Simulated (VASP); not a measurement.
# BAs in VASP: single point with PBEsol

Aim: the single point of BAs with PBEsol.

All numbers are computed with VASP 6.6.1; they aren't measurements. Logs are shortened: lines on timing, memory, paths and dates and some standing lists are left out, and cuts for length are marked.

## Step 1: The cell of the first run

The cell holds a slab with vacuum, 2 atoms: a = 3.429 Å, b = 3.429 Å, c = 22.240 Å, α = 90.00°, β = 90.00°, γ = 120.00°.

## Step 2: Single point, PBEsol

Input file INCAR:

```
  PREC = Accurate
  ENCUT = 420
  EDIFF = 1E-6
  ISMEAR = 0
  SIGMA = 0.04
  LREAL = F
  LASPH = T
  NELM = 120
  ALGO = Normal
  ISIF = 2
  LWAVE = F
  LCHARG = F
  LDIPOL = T
  IDIPOL = 3
  DIPOL = 0.5 0.5 0.662
  GGA = PS
  NBANDS = 11
  GGA_COMPAT = F
  NELMDL = -8
```

Input file KPOINTS:

```
Automatic mesh
0
Gamma
  12 12 1
```

Input file POSCAR:

```
BAs
1.0
    3.4286978099      0.0000000000      0.0000000000
   -1.7143489050      2.9693394053      0.0000000000
    0.0000000000      0.0000000000     22.2400000000
B As
1 1
Direct
    0.3333333333      0.6666666667      0.6632155369
    0.0000000000      0.0000000000      0.6616918487
```

Potentials or basis: VASP PAW PBE potentials, release 64 (B, As).

Launch:

```sh
cat potpaw_PBE.64/B/POTCAR potpaw_PBE.64/As/POTCAR > POTCAR
mpirun -np 1 vasp_std > vasp.out
```

OUTCAR:

```text
PREC = Accurate
   ENCUT = 420
   EDIFF = 1E-6
   ISMEAR = 0
   LREAL = F
   LASPH = T
   NELM = 120
   ISIF = 2
   GGA = PS
   NELMDL = -8

 ion  position               nearest neighbor table
   1  0.333  0.667  0.663-   2 1.98   2 1.98   2 1.98
   2  0.000  0.000  0.662-   1 1.98   1 1.98   1 1.98

  LATTYP: Found a hexagonal cell.
 ALAT       =     3.4286978099
 C/A-ratio  =     6.4864275690

  Lattice vectors:

 A1 = (   3.4286978099,   0.0000000000,   0.0000000000)
 A2 = (  -1.7143489050,   2.9693394053,   0.0000000000)
 A3 = (   0.0000000000,   0.0000000000,  22.2400000000)

Analysis of symmetry for initial positions (statically):
=====================================================================
 Subroutine PRICEL returns:
 Original cell was already a primitive cell.

 Routine SETGRP: Setting up the symmetry group for a
 hexagonal supercell.

 Subroutine GETGRP returns: Found  6 space group operations
 (whereof  6 operations were pure point group operations)
 out of a pool of 24 trial point group operations.

The static configuration has the point symmetry C_3v.

Analysis of symmetry for dynamics (positions and initial velocities):
=====================================================================
 Subroutine PRICEL returns:
 Original cell was already a primitive cell.

 Routine SETGRP: Setting up the symmetry group for a
 hexagonal supercell.

 Subroutine GETGRP returns: Found  6 space group operations
 (whereof  6 operations were pure point group operations)
 out of a pool of 24 trial point group operations.

The dynamic configuration has the point symmetry C_3v.

 Subroutine INISYM returns: Found  6 space group operations
 (whereof  6 operations are pure point group operations),
 and found     1 'primitive' translations

----------------------------------------------------------------------------------------

                                     Primitive cell

  volume of cell :     226.4247

  direct lattice vectors                    reciprocal lattice vectors
     3.428697810  0.000000000  0.000000000     0.291655916  0.168387622  0.000000000
    -1.714348905  2.969339405  0.000000000     0.000000000  0.336775243  0.000000000
     0.000000000  0.000000000 22.240000000     0.000000000  0.000000000  0.044964029

  length of vectors
     3.428697810  3.428697810 22.240000000     0.336775243  0.336775243  0.044964029

  position of ions in fractional coordinates (direct lattice)
     0.333333333  0.666666667  0.663215537
     0.000000000  0.000000000  0.661691849

  ion indices of the primitive-cell ions
   primitive index   ion index
                 1           1
                 2           2

----------------------------------------------------------------------------------------

 KPOINTS: Automatic mesh

Automatic generation of k-mesh.
 Grid dimensions read from file:
 generate k-points for:   12   12    1

 Generating k-lattice:

  Cartesian coordinates                     Fractional coordinates (reciprocal lattice)
     0.024304660  0.014032302  0.000000000     0.083333333  0.000000000  0.000000000
     0.000000000  0.028064604  0.000000000     0.000000000  0.083333333  0.000000000
     0.000000000  0.000000000  0.044964029     0.000000000  0.000000000  1.000000000

  Length of vectors
     0.028064604  0.028064604  0.044964029

  Shift w.r.t. Gamma in fractional coordinates (k-lattice)
     0.000000000  0.000000000  0.000000000

 Subroutine IBZKPT returns following result:
 ===========================================

 Found     19 irreducible k-points:

 Following reciprocal coordinates:
            Coordinates               Weight
  0.000000  0.000000  0.000000      1.000000
  0.083333  0.000000  0.000000      6.000000
  0.166667  0.000000  0.000000      6.000000
  0.250000 -0.000000  0.000000      6.000000
  0.333333  0.000000  0.000000      6.000000
  0.416667  0.000000  0.000000      6.000000
[... 11 lines left out ...]
  0.333333  0.250000  0.000000     12.000000
  0.333333  0.333333  0.000000      2.000000
   k-points           NKPTS =     19   k-points in BZ     NKDIM =     19   number of bands    NBANDS=     11
   number of dos      NEDOS =    301   number of ions     NIONS =      2
   total plane-waves  NPLWV =  86400
   dimension x,y,z NGX =    24 NGY =   24 NGZ =  150
   dimension x,y,z NGXF=    48 NGYF=   48 NGZF=  300
   ions per type =               1   1
   NGX,Y,Z   is equivalent  to a cutoff of  11.64, 11.64, 11.21 a.u.
   NGXF,Y,Z  is equivalent  to a cutoff of  23.27, 23.27, 22.43 a.u.
 SYSTEM =  unknown system
   PREC   = accura    normal or accurate (medium, high low for compatibility)
   ISTART =      0    job   : 0-new  1-cont  2-samecut
   ICHARG =      2    charge: 1-file 2-atom 10-const
   ISPIN  =      1    spin polarized calculation?
   LNONCOLLINEAR =      F non collinear calculations
   LSORBIT =      F    spin-orbit coupling
   LASPH  =      T    aspherical Exc in radial PAW
   ENCUT  =  420.0 eV  30.87 Ry    5.56 a.u.   5.73  5.73 37.16*2*pi/ulx,y,z
   NELM   =    120;   NELMIN=  2; NELMDL= -8     # of ELM steps
   EDIFF  = 0.1E-05   stopping-criterion for ELM
   LREAL  =      F    real-space projection
   EDIFFG = 0.1E-04   stopping-criterion for IOM
   NSW    =      0    number of steps for IOM
   IBRION =     -1    ionic relax: 0-MD 1-quasi-New 2-CG
   NFREE  =      0    steps in history (QN), initial steepest desc. (CG)
   ISIF   =      2    stress and relaxation
   ISYM   =      2    0-nonsym 1-usesym 2-fastsym
   POTIM  = 0.5000    time-step for ionic-motion
   TEBEG  =    0.0;   TEEND  =   0.0 temperature during run
   PSTRESS=    0.0 pullay stress
   NELECT =       8.0000    total number of electrons
   NUPDOWN=      -1.0000    fix difference up-down
   EMIN   =  10.00;   EMAX   =-10.00  energy-range for DOS
   EFERMI =   0.00;   METHOD = LEGACY
   ISMEAR =     0;   SIGMA  =   0.04  broadening in eV -4-tet -1-fermi 0-gaus
   EFERMI_NEDOS =   21; number of points for ismear=-14 and -15
   IALGO  =     38    algorithm
   IMIX   =      4    mixing-type and parameters
     AMIX     =   0.40;   BMIX     =  1.00
     AMIX_MAG =   1.60;   BMIX_MAG =  1.00
  volume/ion in A,a.u.               =     113.21       763.99
  Fermi-wavevector in a.u.,A,eV,Ry     =   0.537193  1.015147  3.926317  0.288576
  Thomas-Fermi vector in A             =   1.562856
   LORBIT       =      0    0 simple, 1 ext, 2 COOP (PROOUT), +10 PAW based schemes
   GGA     = PS    functional components
   LHFCALC =     F    Hartree Fock is set to
   AEXX    =    0.0000 exact exchange contribution
   IVDW    =     0    specifies the selected vdW correction
   LEPSILON=     F    determine dielectric tensor
   LRPA    =     F    only Hartree local field effects (RPA)
 non-spin polarized calculation
 Gauss-broadening in eV      SIGMA  =   0.04
  energy-cutoff  :      420.00
  volume of cell :      226.42
 maximum number of plane-waves:      4442
 NGX is ok and might be reduce to    24
   NGX = 11   NGY = 11   NGZ = 75

 dipolmoment           0.000000      0.000000     -0.000002 electrons x Angstroem

 number of electron       8.0000000 magnetization

 dipolmoment           0.000000      0.000000      0.001396 electrons x Angstroem

 Free energy of the ion-electron system (eV)
  ---------------------------------------------------
  ext. energy  EPLUGINS =         0.00000000
  ---------------------------------------------------
  free energy    TOTEN  =       -11.21989399 eV

  energy without entropy =      -11.21989399  energy(sigma->0) =      -11.21989399

 E-fermi :  -3.5458     XC(G=0):  -1.9210

 val. band max:       -3.7427781239   @ k =   0.3333   0.3333   0.0000
 cond. band min:      -2.9657585036   @ k =   0.3333   0.3333   0.0000
 fundamental gap:      0.7770196203
 Fermi energy:        -3.5458307310

 k-point     1 :       0.0000    0.0000    0.0000
  band No.  band energies     occupation
      1     -17.3537      2.00000
      2      -7.5166      2.00000
      3      -5.2767      2.00000
      4      -5.2767      2.00000
      5      -0.4241      0.00000
      6       0.1016      0.00000
      7       0.9140      0.00000
      8       0.9140      0.00000
      9       1.1071      0.00000
     10       1.4089      0.00000
     11       2.1688      0.00000

 k-point     2 :       0.0833    0.0000    0.0000
  band No.  band energies     occupation
      1     -17.2607      2.00000
      2      -7.4112      2.00000
      3      -5.9153      2.00000
      4      -5.4790      2.00000
      5      -0.1794      0.00000
      6       0.2141      0.00000
      7       1.1077      0.00000
      8       1.2209      0.00000
      9       1.3201      0.00000
     10       1.5281      0.00000
     11       2.2765      0.00000

 k-point     3 :       0.1667    0.0000    0.0000
  band No.  band energies     occupation
      1     -16.9855      2.00000
      2      -7.2787      2.00000
      3      -7.0977      2.00000
      4      -5.9485      2.00000
      5      -0.3303      0.00000
      6       0.5426      0.00000
      7       1.5446      0.00000
      8       1.8733      0.00000
      9       2.1276      0.00000
     10       2.2048      0.00000
     11       2.3952      0.00000
[... 197 lines left out ...]
 k-point    18 :       0.3333    0.2500    0.0000
  band No.  band energies     occupation
      1     -14.7630      2.00000
      2     -11.4494      2.00000
      3      -9.2336      2.00000
      4      -4.2014      2.00000
      5      -2.5263      0.00000
      6       1.9606      0.00000
      7       2.8941      0.00000
      8       3.9507      0.00000
      9       4.6475      0.00000
     10       5.5714      0.00000
     11       5.7709      0.00000

 k-point    19 :       0.3333    0.3333    0.0000
  band No.  band energies     occupation
      1     -14.5954      2.00000
      2     -11.5067      2.00000
      3      -9.5839      2.00000
      4      -3.7428      2.00000
      5      -2.9658      0.00000
      6       2.6079      0.00000
      7       2.6572      0.00000
      8       4.5559      0.00000
      9       5.1605      0.00000
     10       5.7037      0.00000
     11       5.9745      0.00000

------------------------ aborting loop because EDIFF is reached ----------------------------------------

 vacuum level on the upper side and lower side of the slab       (xc-potential included)         0.002        -0.022

  FORCE on cell =-STRESS in cart. coord.  units (eV):
  Direction    XX          YY          ZZ          XY          YZ          ZX
  --------------------------------------------------------------------------------------
  -------------------------------------------------------------------------------------
  Total       -1.6704177     -1.6704177     -0.0077582      0.0000000      0.0000000     -0.0000000
  in kB      -11.8198464    -11.8198464     -0.0548971      0.0000000      0.0000000     -0.0000000
  external PRESSURE =      -7.8981966 kB  Pullay stress =       0.0000000 kB

 VOLUME and BASIS-vectors are now :
 -----------------------------------------------------------------------------
  energy-cutoff  :      420.00
  volume of cell :      226.42
      direct lattice vectors                 reciprocal lattice vectors
     3.428697810  0.000000000  0.000000000     0.291655916  0.168387622  0.000000000
    -1.714348905  2.969339405  0.000000000     0.000000000  0.336775243  0.000000000
     0.000000000  0.000000000 22.240000000     0.000000000  0.000000000  0.044964029

 POSITION                                       TOTAL-FORCE (eV/Angst)
 -----------------------------------------------------------------------------------
     -0.00000      1.97956     14.74991         0.000000      0.000000     -0.050055
      0.00000      0.00000     14.71603        -0.000000     -0.000000      0.050055
 -----------------------------------------------------------------------------------
    total drift:                               -0.000001      0.000000     -0.000023

  FREE ENERGIE OF THE ION-ELECTRON SYSTEM (eV)
  ---------------------------------------------------
  free  energy   TOTEN  =       -11.2198939935 eV

  energy  without entropy=      -11.2198939935  energy(sigma->0) =      -11.21989399

 vacuum level on the upper side and lower side of the slab         1.301         1.276
```

It took 49 s on 1 thread of Intel Xeon 8481C, shared host; peak memory 0.28 GiB.

Results:

```yaml
Free_energy: -11.2199 eV
Largest_force: 0.050 eV/Å
Band_gap_on_the_k_mesh: 0.78 eV
```

Forces on the atoms (eV/Å):
```
B    0.000  0.000 -0.050
As   0.000  0.000  0.050
```

Caveat: semilocal functionals underestimate gaps, and a narrow one can read as zero; the PAW data sets were made with another functional, which shifts forces and pressure a little.
